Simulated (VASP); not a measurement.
Write the native input for VASP 6.6.1 that does the following.

```yaml
Task: single point
Functional: r2SCAN
Dispersion: rVV10
Potentials_or_basis: VASP PAW PBE potentials, release 64 (Ba_sv, Te, H)
Cutoff: 520 eV
k_mesh: 4 × 4 × 4
Occupations: fermi-dirac, width 0.03 eV
Spin: no spin polarisation
Dipole_correction: no
Further_INCAR_settings: ALGO = Normal; EDIFF = 1e-06; NBANDS = 21
```

The system is BaTeH6.

```
Ba Te H
1.0
     0.00000    4.53436    4.53436
     4.53436    0.00000    4.53436
     4.53436    4.53436    0.00000
Ba Te H
1 1 6
Direct
  0.50000 0.50000 0.50000
  0.00000 0.00000 0.00000
  0.78755 0.21245 0.21245
  0.21245 0.78755 0.78755
  0.21245 0.78755 0.21245
  0.78755 0.21245 0.78755
  0.21245 0.21245 0.78755
  0.78755 0.78755 0.21245
```

One way to write it, as run:

POSCAR

```
BaTeH6
1.0
    0.0000000000      4.5343641044      4.5343641044
    4.5343641044      0.0000000000      4.5343641044
    4.5343641044      4.5343641044      0.0000000000
Ba Te H
1 1 6
Direct
    0.5000000000      0.5000000000      0.5000000000
    0.0000000000      0.0000000000      0.0000000000
    0.7875541483      0.2124458517      0.2124458517
    0.2124458517      0.7875541483      0.7875541483
    0.2124458517      0.7875541483      0.2124458517
    0.7875541483      0.2124458517      0.7875541483
    0.2124458517      0.2124458517      0.7875541483
    0.7875541483      0.7875541483      0.2124458517
```

INCAR.step1

```
SYSTEM = BaTeH6
  ALGO = Normal
  EDIFF = 1E-4
  ENCUT = 520
  GGA = PE
  ISMEAR = -1
  LASPH = .True.
  LCHARG = .False.
  LREAL = .False.
  LWAVE = .True.
  NBANDS = 21
  NELM = 100
  PREC = Accurate
  SIGMA = 0.03
```

INCAR.step2

```
SYSTEM = BaTeH6
  ALGO = Normal
  BPARAM = 11.95
  CPARAM = 0.0093
  EDIFF = 1E-6
  ENCUT = 520
  ISIF = 2
  ISMEAR = -1
  ISTART = 1
  IVDW_NL = 2
  LASPH = .True.
  LCHARG = .True.
  LELF = .True.
  LMIXTAU = .True.
  LREAL = .False.
  LUSE_VDW = .True.
  LVHAR = .True.
  LWAVE = .False.
  METAGGA = R2SCAN
  NBANDS = 21
  NELM = 100
  PREC = Accurate
  SIGMA = 0.03
```

KPOINTS

```
k-points
0
Gamma
  4 4 4
  0 0 0
```

Potentials or basis: VASP PAW PBE potentials, release 64 (Ba_sv, Te, H).

Run with:

```console
$ cat potpaw_PBE.64/Ba_sv/POTCAR potpaw_PBE.64/Te/POTCAR potpaw_PBE.64/H/POTCAR > POTCAR
$ cp INCAR.step1 INCAR
$ mpirun -np 1 vasp_std > vasp.out
$ cp INCAR.step2 INCAR
$ mpirun -np 1 vasp_std > vasp.out
```

It gave:

```json
{
 "Pressure": "0.1 GPa",
 "Largest force": "0.018 eV/Å",
 "Band gap on the k mesh": "1.56 eV (least direct gap 1.96 eV)"
}
```

Caveat: the PAW data sets were made with another functional, which shifts forces and pressure a little; spin-orbit coupling is left out, which moves the levels of the heavy elements.

Wall time 3.2 min on 1 thread of Intel(R) Xeon(R) 6975P-C (Granite Rapids), with other jobs on the host, peak memory 0.76 GiB.
